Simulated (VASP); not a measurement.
# BiH (I4/mmm) in VASP: notebook, part 2 of 2

VASP 6.6.1. The steps go on from the part before.

## (3) Single point, PBE

Input file INCAR:

```
SYSTEM = BiH
ALGO = Normal
EDIFF = 1E-6
ENCUT = 500
GGA = PE
GGA_COMPAT = .False.
ISIF = 2
ISMEAR = 0
LASPH = .True.
LCHARG = .False.
LREAL = .False.
LWAVE = .False.
NBANDS = 15
NELM = 120
PREC = Accurate
SIGMA = 0.1
```

Input file KPOINTS:

```
k-points
0
Gamma
  6 6 6
  0 0 0
```

Input file POSCAR:

```
BiH
1.0
   -1.8099359800      1.8099359800      2.9349664200
    1.8099359800     -1.8099359800      2.9349664200
    1.8099359800      1.8099359800     -2.9349664200
Bi H
1 1
Direct
    0.0000000000      0.0000000000      0.0000000000
    0.5000000000      0.5000000000      0.0000000000
```

Potentials or basis: VASP PAW PBE potentials, release 64 (Bi_d, H).

Launch:

```sh
$ cat potpaw_PBE.64/Bi_d/POTCAR potpaw_PBE.64/H/POTCAR > POTCAR
$ mpirun -np 1 vasp_std > vasp.out
```

Run time: 14 s. Hardware: 1 thread of Intel Xeon (Emerald Rapids), shared host; peak memory 0.16 GiB.

Results (log left out):

```
Free energy            : -5.8413 eV
Pressure               : -4.7 GPa
Band gap on the k mesh : zero (bands 8 and 9 overlap by 5.17 eV)
```

Stress tensor (GPa, compression positive):
```
-5.77  0.00  0.00
 0.00 -5.77  0.00
 0.00  0.00 -2.65
```

Levels at points of the mesh, in eV from the Fermi level:
| k point | band 5 | band 6 | band 7 | band 8 | band 9 | band 10 | band 11 | band 12 |
| --- | --- | --- | --- | --- | --- | --- | --- | --- |
| (0.00, 0.00, 0.00) | -23.20 | -13.10 | -0.20 | 3.09 | 3.09 | 3.09 | 8.96 | 8.98 |
| (0.50, 0.00, 0.00) | -23.19 | -10.82 | -6.39 | 0.82 | 2.97 | 2.99 | 5.09 | 7.74 |
| (0.50, 0.50, 0.00) | -23.16 | -9.84 | -3.83 | -2.93 | -1.11 | -0.06 | 4.49 | 12.46 |
| (0.50, 0.50, 0.50) | -23.19 | -10.96 | -4.39 | -1.91 | 0.58 | 0.58 | 5.44 | 14.63 |

Caveat: the cell stands under tension; spin-orbit coupling is left out, which moves the levels of the heavy elements.

## (4) Single point, PBE

This run uses another cell than the first one, of 17.44 Å³/atom.

Input file INCAR:

```
SYSTEM = BiH
PREC     = Accurate       ! precision mode
ENCUT    = 500            ! plane-wave cutoff, eV
EDIFF    = 1E-6           ! SCF threshold, eV
ISMEAR   = 0              ! smearing method
SIGMA    = 0.1            ! smearing width, eV
LREAL    = .FALSE.        ! projectors in reciprocal space
LASPH    = .TRUE.         ! aspherical terms in the spheres
NELM     = 120            ! most SCF steps
ALGO     = Normal         ! electronic algorithm
ISIF     = 2              ! what is computed and relaxed
LWAVE    = .FALSE.        ! write WAVECAR
LCHARG   = .FALSE.        ! write CHGCAR
GGA      = PE             ! functional
NBANDS   = 15             ! bands
GGA_COMPAT= .FALSE.
```

Input file KPOINTS:

```
Automatic mesh
0
G
  6 6 6
  0 0 0
```

Input file POSCAR:

```
BiH
1.0
   -1.7398512417      1.7398512417      2.8813261480
    1.7398512417     -1.7398512417      2.8813261480
    1.7398512417      1.7398512417     -2.8813261480
Bi H
1 1
Direct
    0.0000000000      0.0000000000      0.0000000000
    0.5000000000      0.5000000000      0.0000000000
```

Launch:

```sh
$ cat potpaw_PBE.64/Bi_d/POTCAR potpaw_PBE.64/H/POTCAR > POTCAR
$ mpirun -np 1 vasp_std > vasp.out
```

Run time: 18 s. Hardware: 1 thread of Intel Xeon 8481C, shared host; peak memory 0.16 GiB.

It converged, with:

```yaml
Free_energy: -5.9045 eV
Pressure: -0.1 GPa
Band_gap_on_the_k_mesh: zero (bands 8 and 9 overlap by 5.92 eV)
```

Stress tensor (GPa, compression positive):
```
-0.14  0.00  0.00
 0.00 -0.14  0.00
 0.00  0.00 -0.04
```

Levels at points of the mesh, in eV from the Fermi level:
```csv
k point,band 5,band 6,band 7,band 8,band 9,band 10,band 11,band 12
"(0.00, 0.00, 0.00)",-23.15,-13.71,0.22,3.59,3.59,3.60,9.02,9.04
"(0.50, 0.00, 0.00)",-23.13,-10.92,-7.01,0.78,3.40,3.62,5.23,8.34
"(0.50, 0.50, 0.00)",-23.08,-9.65,-4.19,-3.15,-1.31,0.00,4.52,12.84
"(0.50, 0.50, 0.50)",-23.13,-11.24,-4.91,-1.70,0.82,0.82,5.71,15.74
```

Caveat: spin-orbit coupling is left out, which moves the levels of the heavy elements.

## (5) Single point, PBE

This run uses another cell than the first one, of 17.89 Å³/atom.

Input file INCAR:

```
PREC = Accurate
ENCUT = 500
EDIFF = 1E-6
ISMEAR = 0
SIGMA = 0.1
LREAL = False
LASPH = True
NELM = 120
ALGO = Normal
ISIF = 2
LWAVE = False
LCHARG = False
GGA = PE
NBANDS = 15
GGA_COMPAT = False
```

Input file KPOINTS:

```
regular mesh
0
Gamma
  22 22 22
```

Input file POSCAR:

```
BiH
1.0
   -1.7121420565      1.7121420565      3.0511745531
    1.7121420565     -1.7121420565      3.0511745531
    1.7121420565      1.7121420565     -3.0511745531
Bi H
1 1
Direct
    0.0000000000      0.0000000000      0.0000000000
    0.5000000000      0.5000000000      0.0000000000
```

Potentials or basis: VASP PAW PBE potentials, release 64 (Bi_d, H).

Launch:

```sh
$ cat potpaw_PBE.64/Bi_d/POTCAR potpaw_PBE.64/H/POTCAR > POTCAR
$ mpirun -np 1 vasp_std > vasp.out
```

OUTCAR:

```text
PREC = Accurate
   ENCUT = 500
   EDIFF = 1E-6
   ISMEAR = 0
   LREAL = False
   LASPH = True
   NELM = 120
   ISIF = 2
   GGA = PE

 ion  position               nearest neighbor table
   1  0.000  0.000  0.000-
   2  0.500  0.500  0.000-

  LATTYP: Found a body centered tetragonal cell.
 ALAT       =     3.4242841130
 C/A-ratio  =     1.7820802553

  Lattice vectors:

 A1 = (  -1.7121420565,   1.7121420565,   3.0511745531)
 A2 = (   1.7121420565,  -1.7121420565,   3.0511745531)
[... 608 lines left out ...]
     10      10.8110      0.00000
     11      11.8650      0.00000
     12      16.2047      0.00000
     13      16.9580      0.00000
     14      19.6683      0.00000
     15      21.5143      0.00000

 [... further k-points ...]
[... 5 lines left out ...]
  --------------------------------------------------------------------------------------
  -------------------------------------------------------------------------------------
  Total       -0.0146419     -0.0146419     -0.0145515      0.0000000     -0.0000000      0.0000000
  in kB       -0.6556961     -0.6556961     -0.6516477      0.0000000     -0.0000000      0.0000000
  external PRESSURE =      -0.6543466 kB  Pullay stress =       0.0000000 kB

 VOLUME and BASIS-vectors are now :
 -----------------------------------------------------------------------------
  energy-cutoff  :      500.00
  volume of cell :       35.78
      direct lattice vectors                 reciprocal lattice vectors
    -1.712142057  1.712142057  3.051174553     0.000000000  0.292031843  0.163871319
     1.712142057 -1.712142057  3.051174553     0.292031843  0.000000000  0.163871319
     1.712142057  1.712142057 -3.051174553     0.292031843  0.292031843  0.000000000

 POSITION                                       TOTAL-FORCE (eV/Angst)
 -----------------------------------------------------------------------------------
      0.00000      0.00000      0.00000        -0.000000     -0.000000      0.000000
      0.00000      0.00000      3.05117         0.000000      0.000000     -0.000000
 -----------------------------------------------------------------------------------
    total drift:                               -0.000000     -0.000000     -0.000000

  FREE ENERGIE OF THE ION-ELECTRON SYSTEM (eV)
  ---------------------------------------------------
  free  energy   TOTEN  =        -5.9428756289 eV

  energy  without entropy=       -5.9391294346  energy(sigma->0) =       -5.94100253
```

Run time: 6.5 min. Hardware: 1 thread of Intel Xeon 8481C, shared host; peak memory 0.49 GiB.

What came out:

* Free energy: -5.9429 eV
* Pressure: -0.1 GPa
* Band gap on the k mesh: zero (bands 8 and 9 overlap by 5.87 eV)

Levels at points of the mesh, in eV from the Fermi level:
```
           k point  band 5  band 6  band 7  band 8  band 9  band 10  band 11  band 12
(0.00, 0.00, 0.00)  -23.11  -13.57    0.32    3.01    3.53     3.53     7.88     8.67
(0.50, 0.00, 0.00)  -23.08  -10.85   -6.93    0.27    3.80     4.08     4.69     8.84
(0.50, 0.50, 0.00)  -23.04   -9.41   -3.92   -3.15   -1.67     0.27     4.59    11.56
(0.50, 0.50, 0.50)  -23.10  -11.66   -4.83   -1.13    1.36     1.36     6.21    15.60
```

Caveat: spin-orbit coupling is left out, which moves the levels of the heavy elements.

## (6) The runs side by side

```csv
task,cell,k mesh,gap on the mesh (eV),pressure (GPa)
relaxation of cell and atoms,"relaxed from a = 3.894 Å, angles 124.6, 124.6, 82.2°, 2 atoms",6 × 6 × 6,none,0.0
single point,"a = 3.894 Å, angles 124.6, 124.6, 82.2°, 2 atoms",6 × 6 × 6,none,-4.7
single point,"a = 3.789 Å, angles 125.3, 125.3, 81.0°, 2 atoms",6 × 6 × 6,none,-0.1
single point,"a = 3.895 Å, angles 127.8, 127.8, 76.9°, 2 atoms",22 × 22 × 22,none,-0.1
```

Alike in all rows: level PBE; potentials or basis VASP PAW PBE potentials, release 64 (Bi_d, H); no spin polarisation; cutoff (eV) 500; smearing gaussian 0.1 eV.

Caveats: spin-orbit coupling is left out, which moves the levels of the heavy elements; the cell stands under tension (at least some runs).

Total energies depend on the potentials used, so only differences within one code and one set of settings carry meaning.
